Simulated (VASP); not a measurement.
A run of VASP 6.6.1 is set up as follows.

The input INCAR:

```
SYSTEM = Pt5Se9
PREC     = Accurate       ! precision mode
ENCUT    = 520            ! plane-wave cutoff, eV
EDIFF    = 1E-6           ! SCF threshold, eV
ISMEAR   = 0              ! smearing method
SIGMA    = 0.01           ! smearing width, eV
LREAL    = Auto         
LASPH    = .TRUE.         ! aspherical terms in the spheres
NELM     = 150            ! most SCF steps
ALGO     = Normal         ! electronic algorithm
ISIF     = 2              ! what is computed and relaxed
LWAVE    = .FALSE.        ! write WAVECAR
LCHARG   = .TRUE.         ! write CHGCAR
ISPIN    = 2              ! spin polarisation
MAGMOM   = 0 0 0 0 0 0 0 0 0 0.25 0 0 0.25 0.25 0 0 0 0 0 0 0 0 0.25 0 0 0 0 0 ! initial moments
LORBIT   = 11             ! projections on sites
LMAXMIX  = 4              ! l up to which the mixer works
GGA      = PE             ! functional
LELF     = .TRUE.         ! ELF
LVHAR    = .TRUE.       
NELECT   = 207.0        
NBANDS   = 128            ! bands
LUSENCCL = .FALSE.
```

Contents of KPOINTS:

```
Automatic mesh
0
Gamma
  2 2 2
  0.5 0.5 0.5
```

POSCAR

```
Pt5Se9
1.0
   -5.6273392766     -3.2489458462      6.5013337589
    5.6273392766     -3.2489458462      6.5013337589
    0.0000000000      6.4978916924      6.5013337589
Pt Se
10 18
Direct
    0.6653015037      0.3347629826      0.0024327457
    0.6676115524      0.0057260406      0.3358078630
    0.3336826230      0.6663692474      0.0024290114
    1.0022329940      1.0033046932      0.0034407877
    0.3234184281      0.3244862373      0.3294083326
    0.6672619443      0.6683393569      0.6686124971
    0.3289112874     -0.0037126693      0.6698628758
    1.0046354203      0.6686775468      0.3357854644
    0.9952087635      0.3299772635      0.6698532737
    0.1272436906      0.1283224977      0.3002300189
    0.7161941703      0.7172912705      0.3784724478
    0.7070186429      0.3792401177      0.7143281292
    0.3723938561      0.0301103687      0.3830485620
    0.0290366879      0.3734476956      0.3830360687
    0.3781671912      0.7081012786      0.7143254109
    0.7132678744      0.0453853881      0.0477864785
    0.3767006545      0.3777702800      0.0390176693
    0.0398075846      0.0408750066      0.7163162610
    0.0443023393      0.7143402359      0.0477643807
    0.6111334452      0.2926902353      0.2917145665
    0.6188185623      0.9581899035      0.6254037604
    0.2915962802      0.6122015427      0.2917066806
    0.9649987877      0.9660630581      0.2900724081
    0.2842715721      0.2853502767      0.6199472153
    0.6225119971      0.6235892977      0.9579737139
    0.2916466854      0.9564661497      0.9571729510
    0.9571147812      0.6198805180      0.6253780838
    0.9553996302      0.2927242733      0.9571610188
```

Potentials or basis: VASP PAW PBE potentials, release 64 (Pt, Se).

Launch:

```sh
$ cat potpaw_PBE.64/Pt/POTCAR potpaw_PBE.64/Se/POTCAR > POTCAR
$ mpirun -np 1 vasp_std > vasp.out
```

Question: Predict the net moment.

Answer: 0.00 μB per cell.

Question: What does it give for the largest force?

Answer: 0.024 eV/Å.

Forces on the atoms (eV/Å):
```
Pt   0.001  0.005  0.001
Pt   0.003 -0.001 -0.001
Pt  -0.004  0.003  0.002
Pt   0.001 -0.004  0.009
Pt   0.001 -0.004  0.011
Pt   0.001  0.000 -0.006
Pt  -0.003 -0.004  0.002
Pt  -0.004  0.001  0.000
Pt   0.001 -0.002  0.000
Pt   0.001 -0.015  0.004
Se  -0.002  0.009 -0.004
Se   0.008 -0.002  0.007
Se  -0.004  0.004  0.002
Se   0.009  0.004  0.002
Se   0.004 -0.002  0.006
Se  -0.005  0.001  0.006
Se  -0.002  0.003  0.002
Se   0.000 -0.006  0.006
Se   0.002  0.003  0.007
Se  -0.001 -0.005 -0.011
Se   0.000  0.003 -0.009
Se   0.001 -0.004 -0.009
Se  -0.002  0.017 -0.017
Se  -0.003 -0.002 -0.006
Se   0.005 -0.001  0.000
Se   0.005 -0.002  0.000
Se  -0.004  0.003 -0.002
Se  -0.005 -0.003 -0.001
```

Caveat: the k points lie up to 0.36 Å⁻¹ apart; the cell carries a net charge on a neutralising background, which shifts energy and pressure; the cell differs from its parent crystal (with an interstitial atom, then relaxed in part).

Cost: the PBE single point behind this (28 atoms in its input) took 2.6 min (wall time) on one NVIDIA H100 GPU, with one MPI rank of AMD EPYC 7R13 (Zen 3). The host and GPU were shared with other jobs.
